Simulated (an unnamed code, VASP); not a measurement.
Ga2O3: VASP beside the unnamed code

```xyz
10
Lattice="6.5388 -1.6188 0.0109 6.5388 1.6188 0.0109 -1.4729 0.0000 5.4223" Properties=species:S:1:pos:R:3 pbc="T T T"
Ga    0.0053    0.0000    4.3112
Ga   11.5994    0.0000    1.1329
Ga    8.1488    0.0000    1.7181
Ga    3.4559    0.0000    3.7261
O     1.9772    0.0000    0.5957
O     9.6276    0.0000    4.8484
O     1.4404    0.0000    3.0639
O    10.1644    0.0000    2.3802
O     6.1087    0.0000    1.4026
O     5.4961    0.0000    4.0415
```

Change from the starting cell: strain +0.050 along x and y, -0.050 along z, atoms carried along.

Alike in both runs: task single point; functional PBE; k mesh 10 × 10 × 6; occupations gaussian, width 0.05 eV; no spin polarisation.

|  | VASP | unnamed code |
| --- | --- | --- |
| version | VASP 6.6.1 | unnamed code |
| potentials or method | VASP PAW PBE potentials, release 64 (Ga_d, O) | scalar-relativistic, plane waves, PAW |
| plane-wave cutoff (eV) | 600 | 420 |
| valence electrons in the cell | 88 | 88 |

```tsv
	VASP	unnamed code	unnamed code less VASP
gap on the k mesh at the Fermi level (eV)	0.86	0.87	+0.013
least direct gap on the mesh (eV)	0.89	0.90	+0.013
pressure (GPa)	-6.0	-6.3	-0.27
traceless stress, the component that is largest in VASP (GPa)	18.93	19.06	+0.130
rms of the force components (eV/Å)	0.617	0.627	+0.0098
```

Atom by atom the forces differ by 0.012 eV/Å (rms over components).

Run times:

- unnamed code: 18 s of wall time on 2 threads of an Intel Xeon Platinum 8488C (Sapphire Rapids), started by `dft run input.yaml --threads 2 --pin off --max-ram 5120MiB --backend cpu --events-out ev --progress --plain --runs-dir out`.

Each time is that of a single run on a shared host, so it is rough. A time includes anything else that the run computed. The unnamed code was a development build.
